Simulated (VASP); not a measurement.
# MnHg (Pm-3m) in VASP: notebook

The runs below take MnHg through single point, with PBE.

Everything below comes from runs of VASP 6.6.1. Logs are shortened: lines on timing, memory, paths and dates and some standing lists are left out, and cuts for length are marked.

### 1 The cell of the first run

It takes space group Pm-3m (No. 221, cubic). Conventional cell: a = 3.315 Å, b = 3.315 Å, c = 3.315 Å, α = 90.00°, β = 90.00°, γ = 90.00°. Within 3.8 Å of Mn (site symmetry m-3m) lie 8 Hg at 2.87 Å and 6 Mn at 3.31 to 3.32 Å. Hg (site symmetry m-3m) has 8 Mn at 2.87 Å and 6 Hg at 3.31 Å within 3.8 Å.

### 2 Single point, PBE, collinear spin, ferromagnetic start

INCAR

```
SYSTEM = MnHg
PREC = Accurate
ENCUT = 500
EDIFF = 1E-6
ISMEAR = -1
SIGMA = 0.1
LREAL = .FALSE.
LASPH = .TRUE.
NELM = 200
ALGO = Normal
ISIF = 2
LWAVE = .FALSE.
LCHARG = .FALSE.
ISPIN = 2
MAGMOM = 4.5 0
LORBIT = 11
LMAXMIX = 4
GGA = PE
NBANDS = 24
GGA_COMPAT = .FALSE.
```

KPOINTS

```
regular mesh
0
G
  9 9 9
  0 0 0
```

POSCAR

```
MnHg
1.0
    3.3150000000      0.0000000000      0.0000000000
    0.0000000000      3.3150000000      0.0000000000
    0.0000000000      0.0000000000      3.3150000000
Mn Hg
1 1
Direct
    0.5000000000      0.5000000000      0.5000000000
    0.0000000000      0.0000000000      0.0000000000
```

Potentials or basis: VASP PAW PBE potentials, release 64 (Mn_pv, Hg).

Run with:

```console
$ cat potpaw_PBE.64/Mn_pv/POTCAR potpaw_PBE.64/Hg/POTCAR > POTCAR
$ mpirun -np 1 vasp_std > vasp.out
```

OUTCAR:

```text
SYSTEM = MnHg
   PREC = Accurate
   ENCUT = 500
   EDIFF = 1E-6
   ISMEAR = -1
   LREAL = .FALSE.
   LASPH = .TRUE.
   NELM = 200
   ISIF = 2
   ISPIN = 2
   LORBIT = 11
   GGA = PE

 ion  position               nearest neighbor table
   1  0.500  0.500  0.500-   2 2.87   2 2.87   2 2.87   2 2.87   2 2.87   2 2.87   2 2.87   2 2.87

   2  0.000  0.000  0.000-   1 2.87   1 2.87   1 2.87   1 2.87   1 2.87   1 2.87   1 2.87   1 2.87

  LATTYP: Found a simple cubic cell.
 ALAT       =     3.3150000000

  Lattice vectors:

 A1 = (   3.3150000000,   0.0000000000,   0.0000000000)
 A2 = (   0.0000000000,   3.3150000000,   0.0000000000)
 A3 = (   0.0000000000,   0.0000000000,   3.3150000000)

Analysis of symmetry for initial positions (statically):
=====================================================================
 Subroutine PRICEL returns:
 Original cell was already a primitive cell.

 Routine SETGRP: Setting up the symmetry group for a
 simple cubic supercell.

 Subroutine GETGRP returns: Found 48 space group operations
 (whereof 48 operations were pure point group operations)
 out of a pool of 48 trial point group operations.

The static configuration has the point symmetry O_h .

Analysis of symmetry for dynamics (positions and initial velocities):
=====================================================================
 Subroutine PRICEL returns:
 Original cell was already a primitive cell.

 Routine SETGRP: Setting up the symmetry group for a
 simple cubic supercell.

 Subroutine GETGRP returns: Found 48 space group operations
 (whereof 48 operations were pure point group operations)
 out of a pool of 48 trial point group operations.

The dynamic configuration has the point symmetry O_h .

Analysis of structural, dynamic, and magnetic symmetry:
=====================================================================
 Subroutine PRICEL returns:
 Original cell was already a primitive cell.

 Routine SETGRP: Setting up the symmetry group for a
 simple cubic supercell.

 Subroutine GETGRP returns: Found 48 space group operations
 (whereof 48 operations were pure point group operations)
 out of a pool of 48 trial point group operations.

The overall configuration has the point symmetry O_h .

 Subroutine INISYM returns: Found 48 space group operations
 (whereof 48 operations are pure point group operations),
 and found     1 'primitive' translations

----------------------------------------------------------------------------------------

                                     Primitive cell

  volume of cell :      36.4293

  direct lattice vectors                    reciprocal lattice vectors
     3.315000000  0.000000000  0.000000000     0.301659125  0.000000000  0.000000000
     0.000000000  3.315000000  0.000000000     0.000000000  0.301659125  0.000000000
     0.000000000  0.000000000  3.315000000     0.000000000  0.000000000  0.301659125

  length of vectors
     3.315000000  3.315000000  3.315000000     0.301659125  0.301659125  0.301659125

  position of ions in fractional coordinates (direct lattice)
     0.500000000  0.500000000  0.500000000
     0.000000000  0.000000000  0.000000000

  ion indices of the primitive-cell ions
   primitive index   ion index
                 1           1
                 2           2

----------------------------------------------------------------------------------------

 KPOINTS: regular mesh

Automatic generation of k-mesh.
 Grid dimensions read from file:
 generate k-points for:    9    9    9

 Generating k-lattice:

  Cartesian coordinates                     Fractional coordinates (reciprocal lattice)
     0.033517681  0.000000000  0.000000000     0.111111111  0.000000000  0.000000000
     0.000000000  0.033517681  0.000000000     0.000000000  0.111111111  0.000000000
     0.000000000  0.000000000  0.033517681     0.000000000  0.000000000  0.111111111

  Length of vectors
     0.033517681  0.033517681  0.033517681

  Shift w.r.t. Gamma in fractional coordinates (k-lattice)
     0.000000000  0.000000000  0.000000000

 Subroutine IBZKPT returns following result:
 ===========================================

 Found     35 irreducible k-points:

 Following reciprocal coordinates:
            Coordinates               Weight
  0.000000  0.000000  0.000000      1.000000
  0.111111  0.000000  0.000000      6.000000
  0.222222  0.000000  0.000000      6.000000
  0.333333  0.000000  0.000000      6.000000
  0.444444  0.000000  0.000000      6.000000
  0.111111  0.111111  0.000000     12.000000
[... 16 lines left out ...]
  0.333333  0.333333  0.111111     24.000000
  0.444444  0.333333  0.111111     48.000000
 [... further k-points ...]
   k-points           NKPTS =     35   k-points in BZ     NKDIM =     35   number of bands    NBANDS=     24
   number of dos      NEDOS =    301   number of ions     NIONS =      2
   total plane-waves  NPLWV =  13824
   dimension x,y,z NGX =    24 NGY =   24 NGZ =   24
   dimension x,y,z NGXF=    48 NGYF=   48 NGZF=   48
   ions per type =               1   1
   NGX,Y,Z   is equivalent  to a cutoff of  12.04, 12.04, 12.04 a.u.
   NGXF,Y,Z  is equivalent  to a cutoff of  24.07, 24.07, 24.07 a.u.
 SYSTEM =  MnHg
   PREC   = accura    normal or accurate (medium, high low for compatibility)
   ISTART =      0    job   : 0-new  1-cont  2-samecut
   ICHARG =      2    charge: 1-file 2-atom 10-const
   ISPIN  =      2    spin polarized calculation?
   LNONCOLLINEAR =      F non collinear calculations
   LSORBIT =      F    spin-orbit coupling
   LASPH  =      T    aspherical Exc in radial PAW
   ENCUT  =  500.0 eV  36.75 Ry    6.06 a.u.   6.04  6.04  6.04*2*pi/ulx,y,z
   NELM   =    200;   NELMIN=  2; NELMDL= -5     # of ELM steps
   EDIFF  = 0.1E-05   stopping-criterion for ELM
   LREAL  =      F    real-space projection
   EDIFFG = 0.1E-04   stopping-criterion for IOM
   NSW    =      0    number of steps for IOM
   IBRION =     -1    ionic relax: 0-MD 1-quasi-New 2-CG
   NFREE  =      0    steps in history (QN), initial steepest desc. (CG)
   ISIF   =      2    stress and relaxation
   ISYM   =      2    0-nonsym 1-usesym 2-fastsym
   POTIM  = 0.5000    time-step for ionic-motion
   TEBEG  =    0.0;   TEEND  =   0.0 temperature during run
   PSTRESS=    0.0 pullay stress
   NELECT =      25.0000    total number of electrons
   NUPDOWN=      -1.0000    fix difference up-down
   EMIN   =  10.00;   EMAX   =-10.00  energy-range for DOS
   EFERMI =   0.00;   METHOD = LEGACY
   ISMEAR =    -1;   SIGMA  =   0.10  broadening in eV -4-tet -1-fermi 0-gaus
   EFERMI_NEDOS =   21; number of points for ismear=-14 and -15
   IALGO  =     38    algorithm
   IMIX   =      4    mixing-type and parameters
     AMIX     =   0.40;   BMIX     =  1.00
     AMIX_MAG =   1.60;   BMIX_MAG =  1.00
  volume/ion in A,a.u.               =      18.21       122.92
  Fermi-wavevector in a.u.,A,eV,Ry     =   1.444014  2.728790 28.370534  2.085175
  Thomas-Fermi vector in A             =   2.562356
   LORBIT       =     11    0 simple, 1 ext, 2 COOP (PROOUT), +10 PAW based schemes
   GGA     = PE    functional components
   LHFCALC =     F    Hartree Fock is set to
   AEXX    =    0.0000 exact exchange contribution
   IVDW    =     0    specifies the selected vdW correction
   LEPSILON=     F    determine dielectric tensor
   LRPA    =     F    only Hartree local field effects (RPA)
 spin polarized calculation
  energy-cutoff  :      500.00
  volume of cell :       36.43
 maximum number of plane-waves:       940
   NGX = 13   NGY = 13   NGZ = 13

 number of electron      24.9999960 magnetization       3.8566129

 Free energy of the ion-electron system (eV)
  ---------------------------------------------------
  ext. energy  EPLUGINS =         0.00000000
  ---------------------------------------------------
  free energy    TOTEN  =        -8.51557420 eV

  energy without entropy =       -8.46088072  energy(sigma->0) =       -8.48822746

 E-fermi :   5.5267     XC(G=0): -11.6835

 val. band max:        5.4926736029   @ k =   0.4444   0.0000   0.0000
 cond. band min:       5.5362635781   @ k =   0.3333   0.2222   0.0000
 fundamental gap:      0.0435899752
 Fermi energy:         5.5266790992

 spin component 1

 k-point     1 :       0.0000    0.0000    0.0000
  band No.  band energies     occupation
      1     -44.5886      1.00000
      2     -44.5886      1.00000
      3     -44.5886      1.00000
      4      -4.1165      1.00000
      5      -2.7417      1.00000
      6      -2.7417      1.00000
[... 16 lines left out ...]
     23      22.5760      0.00000
     24      26.3289      0.00000

 k-point     2 :       0.1111    0.0000    0.0000
  band No.  band energies     occupation
      1     -44.5906      1.00000
      2     -44.5885      1.00000
      3     -44.5885      1.00000
      4      -3.9254      1.00000
      5      -2.7096      1.00000
      6      -2.6503      1.00000
[... 16 lines left out ...]
     23      22.5076      0.00000
     24      24.1683      0.00000

 k-point     3 :       0.2222    0.0000    0.0000
  band No.  band energies     occupation
      1     -44.5954      1.00000
      2     -44.5882      1.00000
      3     -44.5882      1.00000
      4      -3.4206      1.00000
      5      -2.6260      1.00000
      6      -2.3433      1.00000
[... 16 lines left out ...]
     23      21.4291      0.00000
     24      21.5822      0.00000
[... 514 lines left out ...]
 k-point    23 :       0.3333    0.3333    0.1111
  band No.  band energies     occupation
      1     -44.5997      1.00000
      2     -44.5994      1.00000
      3     -44.5887      1.00000
      4      -2.6174      1.00000
      5      -2.3841      1.00000
      6      -2.0178      1.00000
[... 16 lines left out ...]
     23      23.7159      0.00000
     24      24.3111      0.00000

 k-point    24 :       0.4444    0.3333    0.1111
  band No.  band energies     occupation
      1     -44.6030      1.00000
      2     -44.5992      1.00000
      3     -44.5885      1.00000
      4      -2.7282      1.00000
      5      -2.3709      1.00000
      6      -2.0957      1.00000
[... 16 lines left out ...]
     23      23.2507      0.00000
     24      25.4791      0.00000

 [... further k-points ...]

 spin component 2

 k-point     1 :       0.0000    0.0000    0.0000
  band No.  band energies     occupation
      1     -40.5852      1.00000
      2     -40.5852      1.00000
      3     -40.5852      1.00000
      4      -3.9143      1.00000
      5      -2.7301      1.00000
      6      -2.7301      1.00000
[... 16 lines left out ...]
     23      22.5865      0.00000
     24      27.2718      0.00000

 k-point     2 :       0.1111    0.0000    0.0000
  band No.  band energies     occupation
      1     -40.5876      1.00000
      2     -40.5851      1.00000
      3     -40.5851      1.00000
      4      -3.7267      1.00000
      5      -2.7053      1.00000
      6      -2.6375      1.00000
[... 16 lines left out ...]
     23      22.6000      0.00000
     24      24.7963      0.00000

 k-point     3 :       0.2222    0.0000    0.0000
  band No.  band energies     occupation
      1     -40.5937      1.00000
      2     -40.5847      1.00000
      3     -40.5847      1.00000
      4      -3.2602      1.00000
      5      -2.6414      1.00000
      6      -2.2945      1.00000
[... 16 lines left out ...]
     23      21.9389      0.00000
     24      22.2007      0.00000
[... 514 lines left out ...]
 k-point    23 :       0.3333    0.3333    0.1111
  band No.  band energies     occupation
      1     -40.5990      1.00000
      2     -40.5986      1.00000
      3     -40.5853      1.00000
      4      -2.5145      1.00000
      5      -2.3823      1.00000
      6      -1.9442      1.00000
[... 16 lines left out ...]
     23      24.0248      0.00000
     24      24.6533      0.00000

 k-point    24 :       0.4444    0.3333    0.1111
  band No.  band energies     occupation
      1     -40.6031      1.00000
      2     -40.5983      1.00000
      3     -40.5849      1.00000
      4      -2.6249      1.00000
      5      -2.3629      1.00000
      6      -2.0296      1.00000
[... 16 lines left out ...]
     23      23.7377      0.00000
     24      26.0023      0.00000

 [... further k-points ...]

------------------------ aborting loop because EDIFF is reached ----------------------------------------

  FORCE on cell =-STRESS in cart. coord.  units (eV):
  Direction    XX          YY          ZZ          XY          YZ          ZX
  --------------------------------------------------------------------------------------
  -------------------------------------------------------------------------------------
  Total        0.1237199      0.1237199      0.1237199      0.0000000      0.0000000     -0.0000000
  in kB        5.4412593      5.4412593      5.4412593      0.0000000      0.0000000     -0.0000000
  external PRESSURE =       5.4412593 kB  Pullay stress =       0.0000000 kB

 VOLUME and BASIS-vectors are now :
 -----------------------------------------------------------------------------
  energy-cutoff  :      500.00
  volume of cell :       36.43
      direct lattice vectors                 reciprocal lattice vectors
     3.315000000  0.000000000  0.000000000     0.301659125  0.000000000  0.000000000
     0.000000000  3.315000000  0.000000000     0.000000000  0.301659125  0.000000000
     0.000000000  0.000000000  3.315000000     0.000000000  0.000000000  0.301659125

 POSITION                                       TOTAL-FORCE (eV/Angst)
 -----------------------------------------------------------------------------------
      1.65750      1.65750      1.65750         0.000000      0.000000      0.000000
      0.00000      0.00000      0.00000         0.000000      0.000000      0.000000
 -----------------------------------------------------------------------------------
    total drift:                                0.000000      0.000000     -0.000000

  FREE ENERGIE OF THE ION-ELECTRON SYSTEM (eV)
  ---------------------------------------------------
  free  energy   TOTEN  =        -8.5155742016 eV

  energy  without entropy=       -8.4608807179  energy(sigma->0) =       -8.48822746

 total charge

# of ion       s       p       d       tot
------------------------------------------
    1        0.250   6.171   4.986  11.407
    2        0.816   0.514   9.257  10.586
--------------------------------------------------
tot          1.066   6.685  14.242  21.993

 magnetization (x)

# of ion       s       p       d       tot
------------------------------------------
    1        0.028   0.014   3.744   3.785
    2       -0.044  -0.061   0.046  -0.059
--------------------------------------------------
tot         -0.016  -0.047   3.789   3.726
```

Run time: 48 s. Hardware: 1 thread of Intel Xeon 8481C, shared host; peak memory 0.18 GiB.

What came out:

```yaml
Free_energy: -8.5156 eV
Pressure: 0.5 GPa
Net_moment: 3.86 μB per cell
Site_moments: Mn +3.79; Hg -0.06 μB
Valence_electrons_inside_the_program's_atomic_spheres: Mn 11.41; Hg 10.59
```

Caveat: spin-orbit coupling is left out, which moves the levels of the heavy elements.

### 3 Single point, PBE, collinear spin, ferromagnetic start

INCAR

```
PREC = Accurate
ENCUT = 500
EDIFF = 1E-6
ISMEAR = -1
SIGMA = 0.1
LREAL = False
LASPH = True
NELM = 200
ALGO = Normal
ISIF = 2
LWAVE = False
LCHARG = False
ISPIN = 2
MAGMOM = 4.5 0
LORBIT = 11
LMAXMIX = 4
GGA = PE
NBANDS = 24
GGA_COMPAT = False
```

KPOINTS

```
regular mesh
0
Gamma
  9 9 9
```

POSCAR is that of step 2.

Potentials or basis: VASP PAW PBE potentials, release 64 (Mn_pv, Hg).

Run with:

```console
$ cat potpaw_PBE.64/Mn_pv/POTCAR potpaw_PBE.64/Hg/POTCAR > POTCAR
$ mpirun -np 1 vasp_std > vasp.out
```

OUTCAR:

```text
PREC = Accurate
   ENCUT = 500
   EDIFF = 1E-6
   ISMEAR = -1
   LREAL = False
   LASPH = True
   NELM = 200
   ISIF = 2
   ISPIN = 2
   LORBIT = 11
   GGA = PE

 ion  position               nearest neighbor table
   1  0.500  0.500  0.500-   2 2.87   2 2.87   2 2.87   2 2.87   2 2.87   2 2.87   2 2.87   2 2.87

   2  0.000  0.000  0.000-   1 2.87   1 2.87   1 2.87   1 2.87   1 2.87   1 2.87   1 2.87   1 2.87

  LATTYP: Found a simple cubic cell.
 ALAT       =     3.3150000000

  Lattice vectors:

[... 1510 lines left out ...]
  external PRESSURE =       5.4412593 kB  Pullay stress =       0.0000000 kB

 VOLUME and BASIS-vectors are now :
 -----------------------------------------------------------------------------
  energy-cutoff  :      500.00
  volume of cell :       36.43
      direct lattice vectors                 reciprocal lattice vectors
     3.315000000  0.000000000  0.000000000     0.301659125  0.000000000  0.000000000
     0.000000000  3.315000000  0.000000000     0.000000000  0.301659125  0.000000000
     0.000000000  0.000000000  3.315000000     0.000000000  0.000000000  0.301659125

 POSITION                                       TOTAL-FORCE (eV/Angst)
 -----------------------------------------------------------------------------------
      1.65750      1.65750      1.65750         0.000000      0.000000      0.000000
      0.00000      0.00000      0.00000         0.000000      0.000000      0.000000
 -----------------------------------------------------------------------------------
    total drift:                                0.000000      0.000000     -0.000000

  FREE ENERGIE OF THE ION-ELECTRON SYSTEM (eV)
  ---------------------------------------------------
  free  energy   TOTEN  =        -8.5155742016 eV

  energy  without entropy=       -8.4608807179  energy(sigma->0) =       -8.48822746

 total charge

# of ion       s       p       d       tot
------------------------------------------
    1        0.250   6.171   4.986  11.407
    2        0.816   0.514   9.257  10.586
--------------------------------------------------
tot          1.066   6.685  14.242  21.993

 magnetization (x)

# of ion       s       p       d       tot
------------------------------------------
    1        0.028   0.014   3.744   3.785
    2       -0.044  -0.061   0.046  -0.059
--------------------------------------------------
tot         -0.016  -0.047   3.789   3.726
```

Wall time 53 s (1 thread of Intel Xeon 8481C, shared host); peak memory 0.18 GiB.

What came out:

```
Free energy                                           : -8.5156 eV
Pressure                                              : 0.5 GPa
Net moment                                            : 3.86 μB per cell
Site moments                                          : Mn +3.79; Hg -0.06 μB
Valence electrons inside the program's atomic spheres : Mn 11.41; Hg 10.59
```

Caveat: spin-orbit coupling is left out, which moves the levels of the heavy elements.
